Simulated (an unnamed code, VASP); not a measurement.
**Ta in VASP and in the unnamed code**

Contents of INCAR:

```
SYSTEM = Ta
PREC     = Accurate       ! precision mode
ENCUT    = 520            ! plane-wave cutoff, eV
EDIFF    = 1E-7           ! SCF threshold, eV
ISMEAR   = 0              ! smearing method
SIGMA    = 0.15           ! smearing width, eV
LREAL    = .False.        ! projectors in reciprocal space
LASPH    = .True.         ! aspherical terms in the spheres
NELM     = 100            ! most SCF steps
ALGO     = Fast           ! electronic algorithm
ISIF     = 2              ! what is computed and relaxed
LWAVE    = .False.        ! write WAVECAR
LCHARG   = .True.         ! write CHGCAR
GGA      = PE             ! functional
LELF     = .True.         ! ELF
LVHAR    = .True.       
NBANDS   = 12             ! bands
```

File KPOINTS:

```
Automatic mesh
0
Gamma
  26 26 26
  0 0 0
```

Contents of POSCAR:

```
Ta
1.0
   -1.5266432345      1.5266432345      1.7921464057
    1.5266432345     -1.5266432345      1.7921464057
    1.5266432345      1.5266432345     -1.7921464057
Ta
1
Direct
    0.0000000000      0.0000000000      0.0000000000
```

Input for the unnamed code:

```yaml
crystal:
  lattice:
    - [-1.5266432345, 1.5266432345, 1.7921464057]
    - [1.5266432345, -1.5266432345, 1.7921464057]
    - [1.5266432345, 1.5266432345, -1.7921464057]
  atoms:
    - { symbol: Ta, position: [0.0, 0.0, 0.0] }
basis:
  ecutwfc: 420
kpoints:
  mp_grid: { grid: [26, 26, 26] }
hamiltonian:
  xc: pbe
scf:
  occupations: { method: gaussian, width: 0.15 }
output:
  forces: true
  stress: true
  eigenvalues: true
```

Change from the starting cell: strain -0.080 along x and y, +0.080 along z, atoms carried along.

Alike in both runs: task single point; functional PBE; k mesh 26 × 26 × 26; occupations gaussian, width 0.15 eV; no spin polarisation.

```csv
,VASP,unnamed code
version,VASP 6.6.1,unnamed code
potentials or method,"VASP PAW PBE potentials, release 64 (Ta_pv)","scalar-relativistic, plane waves, PAW"
plane-wave cutoff (eV),520,420
valence electrons in the cell,11,13
```

The unnamed code gave:

| Property | Result |
| --- | --- |
| gap on the k mesh at the Fermi level (eV) | none |
| pressure (GPa) | 23.4 |
| traceless stress, the component that is largest in VASP (GPa) | -12.63 |

Problem. Which values does VASP return?

Solution. gap on the k mesh at the Fermi level (eV): none; pressure (GPa): 23.7; traceless stress, the component that is largest in VASP (GPa): -12.60.

A gap of «none» marks a metal or a gap that the smearing closes. VASP's potentials hold 11 valence electrons a cell and the unnamed code's 13, so a difference there can come from the potentials and not from the codes.

Neither program's run includes spin-orbit coupling.

Time and hardware:

- unnamed code: 12 s of wall time on 2 threads of an Intel Xeon at 2.5 GHz (Skylake/Cascade Lake), started by `dft run input.yaml --threads 2 --pin off --max-ram 5120MiB --backend cpu --events-out ev --progress --plain --runs-dir out`.

Each time is that of a single run on a shared host, so it is rough. A run may also have computed things that aren't shown. The unnamed code was a development build.
